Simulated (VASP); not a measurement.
Input of a VASP 6.6.1 run:

Contents of INCAR:

```
ALGO     = Normal         # electronic algorithm
EDIFF    = 1E-6           # SCF threshold, eV
ENCUT    = 600            # plane-wave cutoff, eV
GGA      = CA             # functional
GGA_COMPAT= F            
ISIF     = 2              # what is computed and relaxed
ISMEAR   = 0              # smearing method
LASPH    = T              # aspherical terms in the spheres
LCHARG   = T              # write CHGCAR
LELF     = T              # ELF
LREAL    = F              # projectors in reciprocal space
LVHAR    = T            
LWAVE    = F              # write WAVECAR
NBANDS   = 16             # bands
NELM     = 120            # most SCF steps
PREC     = Accurate       # precision mode
SIGMA    = 0.01           # smearing width, eV
```

Contents of KPOINTS:

```
k-points
0
Gamma
  12 12 8
```

The input POSCAR:

```
C
1.0
    2.5100000000      0.0000000000      0.0000000000
   -1.2550000000      2.1737237635      0.0000000000
    0.0000000000      0.0000000000      4.1600000000
C
4
Direct
    0.3333333333      0.6666666667      0.0625000000
    0.6666666667      0.3333333333      0.5625000000
    0.6666666667      0.3333333333      0.9375000000
    0.3333333333      0.6666666667      0.4375000000
```

Potentials or basis: VASP PAW LDA potentials, release 64 (C).

Run with:

```sh
$ cat potpaw_LDA.64/C/POTCAR > POTCAR
$ mpirun -np 1 vasp_std > vasp.out
```

What does it give for the pressure?

-11.3 GPa.

Estimate the largest force.

0.065 eV/Å.

What does it give for the band gap on the k mesh?

3.16 eV (least direct gap 4.90 eV).

Stress tensor (GPa, compression positive):
```
-13.30   0.00   0.00
  0.00 -13.30   0.00
  0.00   0.00  -7.26
```

Caveat: the stress differs along the axes, from -13 to -7 GPa. A k mesh can miss the band edges.

Run time: the LDA single point behind this (4 atoms in its input) needed 20 s (wall time) on one MPI rank of Intel Xeon 8481C. The host was shared with other jobs, which can slow a run.
